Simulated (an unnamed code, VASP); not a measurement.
Two plane-wave programs on Fe

```xyz
1
Lattice="0.0000 1.9417 1.9651 1.4984 0.0000 1.9651 1.4984 1.9417 0.0000" Properties=species:S:1:pos:R:3 pbc="T T T"
Fe    0.0000    0.0000    0.0000
```

Alike in both runs: task single point; functional r2SCAN; k mesh 14 × 14 × 14; occupations fermi-dirac, width 0.1 eV; collinear spin; Hubbard terms Fe d U = 1.5 eV.

|  | VASP | unnamed code |
| --- | --- | --- |
| version | VASP 6.6.1 | unnamed code |
| potentials or method | VASP PAW PBE potentials, release 64 (Fe) | PAW with the unnamed code's default frozen-core files, scalar-relativistic |
| plane-wave cutoff (eV) | 520 | 500 |
| valence electrons in the cell | 8 | 16 |

|  | VASP | unnamed code | unnamed code less VASP |
| --- | --- | --- | --- |
| pressure (GPa) | 12.5 | 13.0 | +0.58 |
| traceless stress, the component that is largest in VASP (GPa) | -2.30 | -2.25 | +0.046 |
| net moment per atom (μB) | 2.78 | 2.77 | -0.015 |
| size of the moment on the site where the two differ most (μB) | 2.86 | 2.92 | +0.053 |

VASP's potentials were made for PBE, not for r2SCAN. Site moments also hang on the region over which each program counts them. The programs project onto different local orbitals, so the same U acts differently, and such runs can settle in different states. VASP's potentials hold 8 valence electrons a cell and the unnamed code's 16, so a difference there can come from the potentials and not from the codes. The unnamed code's warnings: filled band counts differ across k points, stability check not made.

How long it took:

|  | VASP | unnamed code |
| --- | --- | --- |
| wall time | not given | 52 s |
| run on | 1 core | 1 thread |
| processor | Intel Xeon Platinum 8259CL (Skylake/Cascade Lake) | Intel Xeon Platinum 8259CL (Skylake/Cascade Lake) |
| launch command | `mpirun -np 1 vasp_std > vasp.out` | `dft run input.yaml --threads 1 --pin off --max-ram 3072MiB --backend cpu --events-out ev --progress --plain --runs-dir out` |

Each time is that of a single run on a host shared with other jobs, which can slow it. A run may also have computed things that aren't shown. The unnamed code was a development build.
